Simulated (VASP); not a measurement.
# PtSe2 (P-3m1) in VASP: notebook

The runs below take PtSe2 through relaxation of cell and atoms, with b88 exchange, pbe correlation, r2SCAN+U.

All numbers are computed with VASP 6.6.1; they aren't measurements. Logs are shortened: lines on timing, memory, paths and dates and some standing lists are left out, and cuts for length are marked.

## (1) The cell of the first run

Symmetry: P-3m1, No. 164, trigonal system. The conventional cell has a = 3.724 Å, b = 3.724 Å, c = 5.062 Å, α = 90.00°, β = 90.00°, γ = 120.00°. Pt (site symmetry -3m) has 6 Se at 2.49 Å within 3.3 Å. Se (site symmetry 3m) has 3 Pt at 2.49 Å and 6 Se at 3.32 Å within 3.4 Å.

## (2) Relaxation of cell and atoms, b88 exchange, pbe correlation

Input file INCAR:

```
PREC = Accurate
ENCUT = 500
EDIFF = 1E-7
ISMEAR = -1
SIGMA = 0.05
LREAL = F
LASPH = T
NELM = 300
ALGO = All
ISIF = 3
LWAVE = F
LCHARG = F
GGA = LIBXC
LIBXC1 = GGA_X_B88
LIBXC2 = GGA_C_PBE
IBRION = 2
NSW = 60
EDIFFG = -0.01
GGA_COMPAT = F
NELMIN = 4
ISEARCH = 1
KPAR = 4
```

Input file KPOINTS:

```
Automatic mesh
0
Gamma
  8 8 5
```

Input file POSCAR:

```
PtSe2
1.0
    3.7240000000      0.0000000000      0.0000000000
   -1.8620000000      3.2250786037      0.0000000000
    0.0000000000      0.0000000000      5.0620000000
Pt Se
1 2
Direct
    0.0000000000      0.0000000000      0.0000000000
    0.6666666667      0.3333333333      0.7500000000
    0.3333333333      0.6666666667      0.2500000000
```

Potentials or basis: VASP PAW PBE potentials, release 64 (Pt, Se).

On the command line:

```sh
cat potpaw_PBE.64/Pt/POTCAR potpaw_PBE.64/Se/POTCAR > POTCAR
mpirun -np 4 vasp_std > vasp.out
```

OUTCAR:

```text
PREC = Accurate
   ENCUT = 500
   EDIFF = 1E-7
   ISMEAR = -1
   LREAL = F
   LASPH = T
   NELM = 300
   ISIF = 3
   GGA = LIBXC
   IBRION = 2
   NSW = 60
   EDIFFG = -0.01
   NELMIN = 4

 ion  position               nearest neighbor table
   1  0.000  0.000  0.000-   2 2.49   3 2.49   2 2.49   3 2.49   2 2.49   3 2.49
   2  0.667  0.333  0.750-   1 2.49   1 2.49   1 2.49
   3  0.333  0.667  0.250-   1 2.49   1 2.49   1 2.49

  LATTYP: Found a hexagonal cell.
 ALAT       =     3.7240000000
 C/A-ratio  =     1.3592910849

  Lattice vectors:

 A1 = (   3.7240000000,   0.0000000000,   0.0000000000)
 A2 = (  -1.8620000000,   3.2250786037,   0.0000000000)
 A3 = (   0.0000000000,   0.0000000000,   5.0620000000)

Analysis of symmetry for initial positions (statically):
=====================================================================
 Subroutine PRICEL returns:
 Original cell was already a primitive cell.

 Routine SETGRP: Setting up the symmetry group for a
 hexagonal supercell.

 Subroutine GETGRP returns: Found 12 space group operations
 (whereof 12 operations were pure point group operations)
 out of a pool of 24 trial point group operations.

The static configuration has the point symmetry D_3d.

Analysis of symmetry for dynamics (positions and initial velocities):
=====================================================================
 Subroutine PRICEL returns:
 Original cell was already a primitive cell.

 Routine SETGRP: Setting up the symmetry group for a
 hexagonal supercell.

 Subroutine GETGRP returns: Found 12 space group operations
 (whereof 12 operations were pure point group operations)
 out of a pool of 24 trial point group operations.

The dynamic configuration has the point symmetry D_3d.

 Subroutine INISYM returns: Found 12 space group operations
 (whereof 12 operations are pure point group operations),
 and found     1 'primitive' translations

----------------------------------------------------------------------------------------

                                     Primitive cell

  volume of cell :      60.7956

  direct lattice vectors                    reciprocal lattice vectors
     3.724000000  0.000000000  0.000000000     0.268528464  0.155034981  0.000000000
    -1.862000000  3.225078604  0.000000000     0.000000000  0.310069962  0.000000000
     0.000000000  0.000000000  5.062000000     0.000000000  0.000000000  0.197550375

  length of vectors
     3.724000000  3.724000000  5.062000000     0.310069962  0.310069962  0.197550375

  position of ions in fractional coordinates (direct lattice)
     0.000000000  0.000000000  0.000000000
     0.666666667  0.333333333  0.750000000
     0.333333333  0.666666667  0.250000000

  ion indices of the primitive-cell ions
   primitive index   ion index
                 1           1
                 2           2
                 3           3

----------------------------------------------------------------------------------------

 KPOINTS: Automatic mesh

Automatic generation of k-mesh.
 Grid dimensions read from file:
 generate k-points for:    8    8    5

 Generating k-lattice:

  Cartesian coordinates                     Fractional coordinates (reciprocal lattice)
     0.033566058  0.019379373  0.000000000     0.125000000  0.000000000  0.000000000
     0.000000000  0.038758745  0.000000000     0.000000000  0.125000000  0.000000000
     0.000000000  0.000000000  0.039510075     0.000000000  0.000000000  0.200000000

  Length of vectors
     0.038758745  0.038758745  0.039510075

  Shift w.r.t. Gamma in fractional coordinates (k-lattice)
     0.000000000  0.000000000  0.000000000

 Subroutine IBZKPT returns following result:
 ===========================================

 Found     40 irreducible k-points:

 Following reciprocal coordinates:
            Coordinates               Weight
  0.000000  0.000000  0.000000      1.000000
  0.125000 -0.000000  0.000000      6.000000
  0.250000 -0.000000  0.000000      6.000000
  0.375000  0.000000  0.000000      6.000000
  0.500000 -0.000000  0.000000      3.000000
  0.125000  0.125000  0.000000      6.000000
[... 16 lines left out ...]
 -0.125000  0.500000  0.200000     12.000000
  0.250000  0.250000  0.200000     12.000000
 [... further k-points ...]
   k-points           NKPTS =     40   k-points in BZ     NKDIM =     40   number of bands    NBANDS=     15
   number of dos      NEDOS =    301   number of ions     NIONS =      3
   total plane-waves  NPLWV =  31360
   dimension x,y,z NGX =    28 NGY =   28 NGZ =   40
   dimension x,y,z NGXF=    56 NGYF=   56 NGZF=   80
   ions per type =               1   2
   NGX,Y,Z   is equivalent  to a cutoff of  12.50, 12.50, 13.14 a.u.
   NGXF,Y,Z  is equivalent  to a cutoff of  25.00, 25.00, 26.27 a.u.
 SYSTEM =  unknown system
   PREC   = accura    normal or accurate (medium, high low for compatibility)
   ISTART =      0    job   : 0-new  1-cont  2-samecut
   ICHARG =      2    charge: 1-file 2-atom 10-const
   ISPIN  =      1    spin polarized calculation?
   LNONCOLLINEAR =      F non collinear calculations
   LSORBIT =      F    spin-orbit coupling
   LASPH  =      T    aspherical Exc in radial PAW
   ENCUT  =  500.0 eV  36.75 Ry    6.06 a.u.   6.79  6.79  9.23*2*pi/ulx,y,z
   NELM   =    300;   NELMIN=  4; NELMDL= -5     # of ELM steps
   EDIFF  = 0.1E-06   stopping-criterion for ELM
   LREAL  =      F    real-space projection
   EDIFFG = -.1E-01   stopping-criterion for IOM
   NSW    =     60    number of steps for IOM
   IBRION =      2    ionic relax: 0-MD 1-quasi-New 2-CG
   NFREE  =      1    steps in history (QN), initial steepest desc. (CG)
   ISIF   =      3    stress and relaxation
   ISYM   =      2    0-nonsym 1-usesym 2-fastsym
   POTIM  = 0.5000    time-step for ionic-motion
   TEBEG  =    0.0;   TEEND  =   0.0 temperature during run
   PSTRESS=    0.0 pullay stress
   NELECT =      22.0000    total number of electrons
   NUPDOWN=      -1.0000    fix difference up-down
   EMIN   =  10.00;   EMAX   =-10.00  energy-range for DOS
   EFERMI =   0.00;   METHOD = LEGACY
   ISMEAR =    -1;   SIGMA  =   0.05  broadening in eV -4-tet -1-fermi 0-gaus
   EFERMI_NEDOS =   21; number of points for ismear=-14 and -15
   IALGO  =     58    algorithm
   IMIX   =      4    mixing-type and parameters
     AMIX     =   0.40;   BMIX     =  1.00
     AMIX_MAG =   1.60;   BMIX_MAG =  1.00
  volume/ion in A,a.u.               =      20.27       136.76
  Fermi-wavevector in a.u.,A,eV,Ry     =   1.166608  2.204570 18.517184  1.360975
  Thomas-Fermi vector in A             =   2.303119
   LORBIT       =      0    0 simple, 1 ext, 2 COOP (PROOUT), +10 PAW based schemes
   GGA     = LIBXC    functional components
   LHFCALC =     F    Hartree Fock is set to
   AEXX    =    0.0000 exact exchange contribution
   IVDW    =     0    specifies the selected vdW correction
   LEPSILON=     F    determine dielectric tensor
   LRPA    =     F    only Hartree local field effects (RPA)
 conjugate gradient relaxation of ions
 non-spin polarized calculation
  energy-cutoff  :      500.00
  volume of cell :       60.80
 maximum number of plane-waves:      1556
 NGX is ok and might be reduce to    28

--------------------------------------- Ionic step        1  -------------------------------------------

 number of electron      21.9999999 magnetization

 Free energy of the ion-electron system (eV)
  ---------------------------------------------------
  ext. energy  EPLUGINS =         0.00000000
  ---------------------------------------------------
  free energy    TOTEN  =       -13.73761855 eV

  energy without entropy =      -13.73206719  energy(sigma->0) =      -13.73484287

------------------------ aborting loop because EDIFF is reached ----------------------------------------

  FORCE on cell =-STRESS in cart. coord.  units (eV):
  Direction    XX          YY          ZZ          XY          YZ          ZX
  --------------------------------------------------------------------------------------
  -------------------------------------------------------------------------------------
  Total        2.9414493      2.9414493      2.2470178     -0.0000000      0.0000000      0.0000000
  in kB       77.5175132     77.5175132     59.2168052     -0.0000000      0.0000000      0.0000000
  external PRESSURE =      71.4172772 kB  Pullay stress =       0.0000000 kB
[... 962 lines left out ...]
      1      -8.3564      2.00000
      2      -7.9549      2.00000
      3      -0.9771      2.00000
      4      -0.4285      2.00000
      5      -0.0702      2.00000
      6       0.6860      2.00000
      7       0.9117      2.00000
      8       2.0881      2.00000
      9       2.4293      2.00000
     10       2.9702      2.00000
     11       3.9167      2.00000
     12       5.7114      0.00130
     13       6.5615      0.00000
     14      10.2212      0.00000
     15      12.3940      0.00000

 [... further k-points ...]

[... ionic steps 4 to 49 ...]

--------------------------------------- Ionic step       50  -------------------------------------------

 number of electron      21.9999999 magnetization

------------------------ aborting loop because EDIFF is reached ----------------------------------------

  FORCE on cell =-STRESS in cart. coord.  units (eV):
  Direction    XX          YY          ZZ          XY          YZ          ZX
  --------------------------------------------------------------------------------------
  -------------------------------------------------------------------------------------
  Total        0.0781771      0.0781771     -0.0292834      0.0000000      0.0000000      0.0000000
  in kB        1.3831570      1.3831570     -0.5181009      0.0000000      0.0000000      0.0000000
  external PRESSURE =       0.7494044 kB  Pullay stress =       0.0000000 kB
[... 59 lines left out ...]
  energy  without entropy=      -13.8622797047  energy(sigma->0) =      -13.86228003

--------------------------------------- Ionic step       52  -------------------------------------------

 number of electron      22.0000002 magnetization

 Free energy of the ion-electron system (eV)
  ---------------------------------------------------
  ext. energy  EPLUGINS =         0.00000000
  ---------------------------------------------------
  free energy    TOTEN  =       -13.86228461 eV

  energy without entropy =      -13.86228395  energy(sigma->0) =      -13.86228428

 E-fermi :   2.4108     XC(G=0):  -7.9876

 val. band max:        1.7982479496   @ k =   0.1250   0.1250   0.0000
 cond. band min:       3.0043191220   @ k =   0.0000   0.2500   0.4000
 fundamental gap:      1.2060711724
 Fermi energy:         2.4107848395

 k-point     1 :       0.0000    0.0000    0.0000
  band No.  band energies     occupation
      1     -12.2156      2.00000
      2     -10.4347      2.00000
      3      -3.3110      2.00000
      4      -3.3110      2.00000
      5      -3.2896      2.00000
      6      -1.0704      2.00000
      7      -1.0704      2.00000
      8       0.4676      2.00000
      9       1.3820      2.00000
     10       1.6880      2.00000
     11       1.6880      2.00000
     12       4.6321      0.00000
[... 447 lines left out ...]
  FREE ENERGIE OF THE ION-ELECTRON SYSTEM (eV)
  ---------------------------------------------------
  free  energy   TOTEN  =       -13.8622846084 eV

  energy  without entropy=      -13.8622839528  energy(sigma->0) =      -13.86228428

 reached required accuracy - stopping structural energy minimisation
```

Run time: 14 min. Hardware: 4 MPI ranks of Intel Xeon Platinum 8488C (Sapphire Rapids), shared host; peak memory 0.22 GiB.

What came out:

```yaml
Free_energy: -13.8623 eV
Relaxed_volume: 30.21 Å³/atom
Relaxed_cell: a = 3.751 Å, b = 3.751 Å, c = 7.437 Å, α = 90.00°, β = 90.00°, γ = 120.00°
Space_group_after_relaxing_to_0.1_Å: P-3m1 (No. 164)
Energy_gained_by_relaxing: 41.6 meV/atom
Ionic_steps: 52
Pressure_after_relaxing: 0.0 GPa
Band_gap_on_the_k_mesh: 1.21 eV (least direct gap 1.40 eV)
```

Step by step:
| step | energy change (eV) | largest force (eV/Å) | pressure (GPa) | volume (Å³) |
| --- | --- | --- | --- | --- |
| 1 | 0.0000 | 0.6057 | 7.14 | 60.80 |
| 3 | -0.0708 | 0.0948 | -0.03 | 63.86 |
| 5 | -0.0708 | 0.0694 | 0.22 | 63.73 |
| 7 | -0.0739 | 0.0489 | 0.18 | 64.28 |
| 9 | -0.0837 | 0.0582 | 0.21 | 66.76 |
| 11 | -0.0879 | 0.2436 | 0.71 | 70.20 |
| 13 | -0.0926 | 0.1697 | 0.19 | 71.36 |
| 15 | -0.0990 | 0.0882 | -1.47 | 76.00 |
| 17 | -0.1054 | 0.1236 | -1.37 | 77.73 |
| 19 | -0.1201 | 0.1382 | -0.22 | 85.20 |
| 21 | -0.1205 | 0.0745 | -0.06 | 83.84 |
| 23 | -0.1206 | 0.0419 | 0.10 | 83.63 |
| 25 | -0.1210 | 0.0315 | -0.03 | 83.80 |
| 27 | -0.1210 | 0.0111 | 0.04 | 83.79 |
| 29 | -0.1211 | 0.0075 | 0.05 | 83.84 |
| 31 | -0.1214 | 0.0058 | -0.03 | 84.31 |
| 33 | -0.1215 | 0.0017 | -0.11 | 84.95 |
| 35 | -0.1217 | 0.0097 | -0.06 | 85.11 |
| 37 | -0.1222 | 0.0533 | 0.17 | 85.76 |
| 39 | -0.1222 | 0.0833 | 0.32 | 86.17 |
| 41 | -0.1225 | 0.0845 | 0.32 | 86.48 |
| 43 | -0.1233 | 0.0931 | 0.34 | 87.90 |
| 45 | -0.1242 | 0.0650 | 0.13 | 90.30 |
| 47 | -0.1244 | 0.0303 | -0.05 | 90.67 |
| 49 | -0.1246 | 0.0179 | 0.00 | 90.63 |
| 51 | -0.1247 | 0.0119 | 0.02 | 90.60 |
| 52 | -0.1247 | 0.0016 | -0.02 | 90.63 |

Final structure:
```yaml
crystal:
  lattice:
    - [3.75119, 0.00000, 0.00000]
    - [-1.87559, 3.24862, 0.00000]
    - [0.00000, 0.00000, 7.43736]
  atoms:
    - { symbol: Pt, position: [0.00000, 0.00000, 0.00000] }
    - { symbol: Se, position: [0.66667, 0.33333, 0.82464] }
    - { symbol: Se, position: [0.33333, 0.66667, 0.17536] }
```

Caveat: the volume moved by over 15 % at a fixed basis, so the end points are rough; the PAW data sets were made with another functional, which shifts forces and pressure a little; spin-orbit coupling is left out, which moves the levels of the heavy elements. Zero-point motion and thermal expansion aren't in these numbers.

(Continued in part 2 of 2.)
